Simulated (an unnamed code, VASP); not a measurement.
**Sr2ReIrO6: VASP beside the unnamed code**

```
Re O Sr Ir
1.0
     0.00000    5.59106    0.00000
     5.59106    0.00000    0.00000
     2.79553    2.79553   -4.01166
Re O Sr Ir
1 6 2 1
Direct
  0.50000 0.50000 0.00000
  0.25700 0.25700 0.48600
  0.74300 0.74300 0.51400
  0.22380 0.29340 0.00000
  0.29340 0.77620 0.00000
  0.77620 0.70660 0.00000
  0.70660 0.22380 0.00000
  0.75000 0.25000 0.50000
  0.25000 0.75000 0.50000
  0.00000 0.00000 0.00000
```

Alike in both runs: task single point; functional r2SCAN; k mesh 6 × 6 × 6; occupations fermi-dirac, width 0.0176 eV; no spin polarisation.

|  | VASP | unnamed code |
| --- | --- | --- |
| version | VASP 6.6.1 | unnamed code |
| potentials or method | VASP PAW PBE potentials, release 64 (Re, O, Sr_sv, Ir) | PAW plane waves |
| plane-wave cutoff (eV) | 520 | 500 |
| valence electrons in the cell | 72 | 88 |

The unnamed code gave:

| Quantity | Value |
| --- | --- |
| pressure (GPa) | -0.4 |
| traceless stress, the component that is largest in VASP (GPa) | -3.71 |
| rms of the force components (eV/Å) | 0.357 |

Problem. Estimate VASP's values.

Solution. Pressure (GPa): 2.3; traceless stress, the component that is largest in VASP (GPa): -3.74; rms of the force components (eV/Å): 0.451.

VASP's potentials were made for PBE, not for r2SCAN. Atom by atom the forces differ by 0.098 eV/Å (rms over components). VASP's potentials hold 72 valence electrons a cell and the unnamed code's 88, so a difference there can come from the potentials and not from the codes.

Spin-orbit coupling is off throughout.
